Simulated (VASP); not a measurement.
Write the native input for VASP 6.6.1 that does the following.

```yaml
Task: single point
Functional: PBEsol
Potentials_or_basis: VASP PAW PBE potentials, release 64 (K_sv, Mg, F)
Cutoff: 520 eV
k_mesh: 6 × 6 × 6
Occupations: gaussian, width 0.02 eV
Spin: no spin polarisation
Dipole_correction: no
Further_INCAR_settings: ALGO = Normal; EDIFF = 1e-06; NBANDS = 24
```

The structure of KMgF3 lies in POSCAR:

```
KMgF3
1.0
    3.9313849712      0.0000000000      0.0000000000
    0.0000000000      3.9313849712      0.0000000000
    0.0000000000      0.0000000000      4.0271750618
K Mg F
1 1 3
Direct
    0.5000000000      0.5000000000      0.5000000000
    0.0000000000      0.0000000000      0.0000000000
    0.0000000000      0.5000000000      0.0000000000
    0.0000000000      0.0000000000      0.5000000000
    0.5000000000      0.0000000000      0.0000000000
```

This cell differs from its parent crystal: biaxial strain in the a-b plane: -1.5 %, then relaxed in part.

These files were run (other wordings do the same):

INCAR

```
ALGO = Normal
EDIFF = 1E-6
ENCUT = 520
GGA = PS
ISIF = 2
ISMEAR = 0
LASPH = T
LCHARG = F
LREAL = F
LWAVE = F
NBANDS = 24
NELM = 100
PREC = Accurate
SIGMA = 0.02
```

KPOINTS

```
k-points
0
Gamma
  6 6 6
```

Potentials or basis: VASP PAW PBE potentials, release 64 (K_sv, Mg, F).

The run is started by

```console
$ cat potpaw_PBE.64/K_sv/POTCAR potpaw_PBE.64/Mg/POTCAR potpaw_PBE.64/F/POTCAR > POTCAR
$ mpirun -np 1 vasp_std > vasp.out
```

Results of the run:

```
Pressure               : 1.3 GPa
Band gap on the k mesh : 7.23 eV (least direct gap 7.57 eV)
```

Caveat: the cell differs from its parent crystal (biaxial strain in the a-b plane: -1.5 %, then relaxed in part); the PAW data sets were made with another functional, which shifts forces and pressure a little.

Run time: 64 s on 1 thread of Oxide Virtual Turin-like Processor (shared host), peak memory 0.17 GiB.
